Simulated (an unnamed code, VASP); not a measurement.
## Two plane-wave programs on ZrPdSe4

```
CELL_PARAMETERS angstrom
5.56949 0.00000 0.00000
-2.78475 4.82332 0.00000
0.00000 0.00000 4.91541
ATOMIC_POSITIONS crystal
Zr 0.33333 0.66667 0.00000
Pd 0.00000 0.00000 0.00000
Se 0.66667 0.33333 0.00000
Se 0.49135 0.98270 0.50000
Se 0.01730 0.50865 0.50000
Se 0.49135 0.50865 0.50000
```

Change from the starting cell: species swapped into the TmAlCo4 type (P-6m2, No. 187).

Alike in both runs: task relaxation of cell and atoms; functional PBE; k mesh 6 × 6 × 4; occupations gaussian, width 0.1 eV; no spin polarisation.

```csv
,VASP,unnamed code
version,VASP 6.6.1,unnamed code
potentials or method,"VASP PAW PBE potentials, release 64 (Zr_sv, Pd, Se)","scalar-relativistic, plane waves, PAW"
plane-wave cutoff (eV),600,420
valence electrons in the cell,46,94
```

```csv
,VASP,unnamed code,unnamed code less VASP
"gap on the k mesh at the Fermi level, each at its own relaxed structure (eV)",none,none,-
relaxed volume (Å³/atom),21.43,21.36,-0.073
relaxed length of the cell vector where the two differ most in proportion (Å),5.197,5.183,-0.0143
```

A gap of «none» marks a metal or a gap that the smearing closes. VASP's potentials hold 46 valence electrons a cell and the unnamed code's 94, so a difference there can come from the potentials and not from the codes.

Run times:

|  | VASP | unnamed code |
| --- | --- | --- |
| wall time | not given | 101 s |
| run on | 1 core | 1 thread |
| processor | Intel Xeon 6975P-C (Granite Rapids) | Arm Neoverse V1 |
| launch command | `mpirun -np 1 vasp_std > vasp.out` | `dft run input.yaml --threads 1 --pin off --max-ram 2560MiB --backend cpu --events-out ev --progress --plain --runs-dir out` |

Each time is that of a single run on a shared host, so it is rough. The unnamed code's time covers its whole relaxation, of 6 steps. The unnamed code was a development build. These times show the scale of the cost.
